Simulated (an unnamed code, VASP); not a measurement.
**One calculation of Ga, two programs**

INCAR

```
SYSTEM = Ga
PREC = Accurate ; ENCUT = 520
EDIFF = 1E-7 ; ISMEAR = 0
SIGMA = 0.1 ; LREAL = .False.
LASPH = .True. ; NELM = 60
ALGO = Fast ; ISIF = 2
LWAVE = .False. ; LCHARG = .True.
GGA = PE ; LELF = .True.
LVHAR = .True. ; NBANDS = 20
```

The input KPOINTS:

```
regular mesh
0
Gamma
  16 12 10
  0 0 0
```

Contents of POSCAR:

```
Ga
1.0
    2.6395287649      0.0000000000      0.0010835846
    0.0000000000      3.1563825986      0.0000000000
   -1.2747167714      0.0000000000      4.1729825824
Ga
2
Direct
    0.8278958160      0.2500000000      0.1951217328
    0.1721041840      0.7500000000      0.8048782672
```

Input for the unnamed code:

```yaml
crystal:
  lattice:
    - [2.6395287649, 0.0, 0.0010835846]
    - [0.0, 3.1563825986, 0.0]
    - [-1.2747167714, 0.0, 4.1729825824]
  atoms:
    - { symbol: Ga, position: [0.827895816, 0.25, 0.1951217328] }
    - { symbol: Ga, position: [0.172104184, 0.75, 0.8048782672] }
basis:
  ecutwfc: 420
kpoints:
  mp_grid: { grid: [16, 12, 10] }
hamiltonian:
  xc: pbe
scf:
  occupations: { method: gaussian, width: 0.1 }
output:
  forces: true
  stress: true
  eigenvalues: true
```

Alike in both runs: task single point; functional PBE; k mesh 16 × 12 × 10; occupations gaussian, width 0.1 eV; no spin polarisation.

|  | VASP | unnamed code |
| --- | --- | --- |
| version | VASP 6.6.1 | unnamed code |
| potentials or method | VASP PAW PBE potentials, release 64 (Ga_d) | scalar-relativistic, plane waves, PAW |
| plane-wave cutoff (eV) | 520 | 420 |
| valence electrons in the cell | 26 | 26 |

|  | VASP | unnamed code | unnamed code less VASP |
| --- | --- | --- | --- |
| gap on the k mesh at the Fermi level (eV) | none | none | - |
| pressure (GPa) | 10.7 | 10.4 | -0.30 |
| traceless stress, the component that is largest in VASP (GPa) | 4.34 | 4.27 | -0.068 |
| rms of the force components (eV/Å) | 0.978 | 0.969 | -0.0090 |

Atom by atom the forces differ by 0.009 eV/Å (rms over components). A gap of «none» marks a metal or a gap that the smearing closes. With one functional, cell and mesh, what is left measures potentials, basis and numerics.

Cost of the runs:

- unnamed code: 40 s of wall time on 1 thread (processor not recorded), started by `dft run input.yaml --threads 1 --pin off --max-ram 1331MiB --backend cpu --events-out ev --progress --plain --runs-dir out`.

Each time is that of a single run on a shared host, so it is rough. A run may also have computed things that aren't shown. The unnamed code was a development build. These times show the scale of the cost.
